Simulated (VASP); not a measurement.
Mo:

```xyz
1
Lattice="-1.5750 1.5750 1.5750 1.5750 -1.5750 1.5750 1.5750 1.5750 -1.5750" Properties=species:S:1:pos:R:3 pbc="T T T"
Mo    0.0000    0.0000    0.0000
```

| Item | Value |
| --- | --- |
| Program | VASP 6.6.1 |
| Task | relaxation of cell and atoms |
| Functional | LDA |
| Potentials or basis | VASP PAW LDA potentials, release 64 (Mo_sv) |
| Cutoff | 600 eV |
| k mesh | 24 × 24 × 24 |
| Occupations | methfessel-paxton, width 0.1 eV |
| Spin | no spin polarisation |

At the start: pressure -9.0 GPa; volume 15.63 Å³/atom.

Problem. How do energy, volume and symmetry change on relaxing?

Solution. Over 7 steps the energy falls by 14.7 meV/atom and the volume is 15.12 Å³/atom (-3.3 %); space group Im-3m (No. 229, to 0.1 Å) before and after.

The path:
```tsv
step	energy change (eV)	largest force (eV/Å)	pressure (GPa)	volume (Å³)
1	0.0000	0.0000	-9.01	15.63
2	0.1250	0.0000	34.86	13.72
3	-0.0147	0.0000	-0.40	15.14
4	-0.0147	0.0000	-0.06	15.12
5	-0.0147	0.0000	0.11	15.11
6	-0.0147	0.0000	-0.22	15.13
7	-0.0147	0.0000	0.02	15.12
```

Final structure:
```cif
data_structure
_symmetry_space_group_name_H-M 'P 1'
_symmetry_Int_Tables_number 1
_cell_length_a 2.6980
_cell_length_b 2.6980
_cell_length_c 2.6980
_cell_angle_alpha 109.471
_cell_angle_beta 109.471
_cell_angle_gamma 109.471
_cell_volume 15.12
loop_
_atom_site_label
_atom_site_type_symbol
_atom_site_fract_x
_atom_site_fract_y
_atom_site_fract_z
_atom_site_occupancy
Mo1 Mo 0.00000 0.00000 0.00000 1
```

The LDA cell relaxation behind this took 2.9 min of wall time on one MPI rank of Intel Xeon 6975P-C (Granite Rapids). The command was `mpirun -np 1 vasp_std > vasp.out`. The host was shared, so the time is rough.
